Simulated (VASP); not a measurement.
Set up this calculation in VASP 6.6.1, as the native input.

* Task: single point
* Functional: PBE
* Potentials or basis: VASP PAW PBE potentials, release 64 (K_sv)
* Cutoff: 520 eV
* k mesh: 4 × 4 × 2
* Occupations: gaussian, width 0.1 eV
* Spin: no spin polarisation
* Dipole correction: no
* Further INCAR settings: ALGO = Normal; EDIFF = 1e-06; NBANDS = 26

The structure of K lies in POSCAR:

```
K
1.0
    4.2574632127     -2.3310919897     -0.2379716186
    4.2574632127      2.3310919897     -0.2379716186
   -2.9941340920      0.0000000000     15.2555585738
K
4
Direct
    0.2061119695      0.2061119695      0.1244595705
    0.7938880305      0.7938880305      0.8755404295
    0.3824679532      0.3824679532      0.6234186705
    0.6175320468      0.6175320468      0.3765813295
```

One way to write it, as run:

INCAR

```
SYSTEM = K
PREC = Accurate
ENCUT = 520
EDIFF = 1E-6
ISMEAR = 0
SIGMA = 0.1
LREAL = .False.
LASPH = .True.
NELM = 100
ALGO = Normal
ISIF = 2
LWAVE = .False.
LCHARG = .True.
GGA = PE
LELF = .True.
LVHAR = .True.
NBANDS = 26
```

KPOINTS

```
regular mesh
0
Gamma
  4 4 2
  0 0 0
```

Potentials or basis: VASP PAW PBE potentials, release 64 (K_sv).

Launch:

```sh
$ cat potpaw_PBE.64/K_sv/POTCAR > POTCAR
$ mpirun -np 1 vasp_std > vasp.out
```

Results of the run:

```json
{"Pressure": "0.0 GPa", "Largest force": "0.020 eV/Å", "Band gap on the k mesh": "zero (bands 18 and 19 overlap by 1.70 eV)"}
```

Caveat: the k points lie up to 0.39 Å⁻¹ apart, too coarse for converged energies and pressures of a metal.

Run time: 55 s on 1 thread of Intel(R) Xeon(R) 6975P-C (Granite Rapids) (shared host), peak memory 0.4 GiB.
